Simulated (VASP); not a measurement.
Write the native input for VASP 6.6.1 that does the following.

| Quantity | Value |
| --- | --- |
| Task | single point |
| Functional | PBEsol |
| Potentials or basis | VASP PAW PBE potentials, release 64 (Hf_pv) |
| Cutoff | 500 eV |
| k mesh | 18 × 18 × 18 |
| Occupations | fermi-dirac, width 0.08 eV |
| Spin | no spin polarisation |
| Dipole correction | no |
| Further INCAR settings | ALGO = Normal; EDIFF = 1e-06; NBANDS = 11 |

The structure of Hf lies in POSCAR:

```
Hf
1.0
    0.0000000000      1.8795487475      1.8795487475
    1.8795487475      0.0000000000      1.8795487475
    1.8795487475      1.8795487475      0.0000000000
Hf
1
Direct
    0.0000000000      0.0000000000      0.0000000000
```

This isn't the form of Hf at room conditions, which is hcp.

These files were run (other wordings do the same):

INCAR

```
PREC = Accurate
ENCUT = 500
EDIFF = 1E-6
ISMEAR = -1
SIGMA = 0.08
LREAL = False
LASPH = True
NELM = 120
ALGO = Normal
ISIF = 2
LWAVE = False
LCHARG = True
GGA = PS
LELF = True
LVHAR = True
NBANDS = 11
GGA_COMPAT = False
```

KPOINTS

```
regular mesh
0
Gamma
  18 18 18
```

Potentials or basis: VASP PAW PBE potentials, release 64 (Hf_pv).

Launch:

```console
$ cat potpaw_PBE.64/Hf_pv/POTCAR > POTCAR
$ mpirun -np 1 vasp_std > vasp.out
```

Results of the run:

```
Pressure               : 119.5 GPa
Band gap on the k mesh : zero (bands 5 and 6 overlap by 2.21 eV)
```

Caveat: the cell stands under pressure; the PAW data sets were made with another functional, which shifts forces and pressure a little; spin-orbit coupling is left out, which moves the levels of the heavy elements.

Run time: 12 s on 1 thread of Intel Xeon 8481C, on a shared host, peak memory 0.14 GiB.
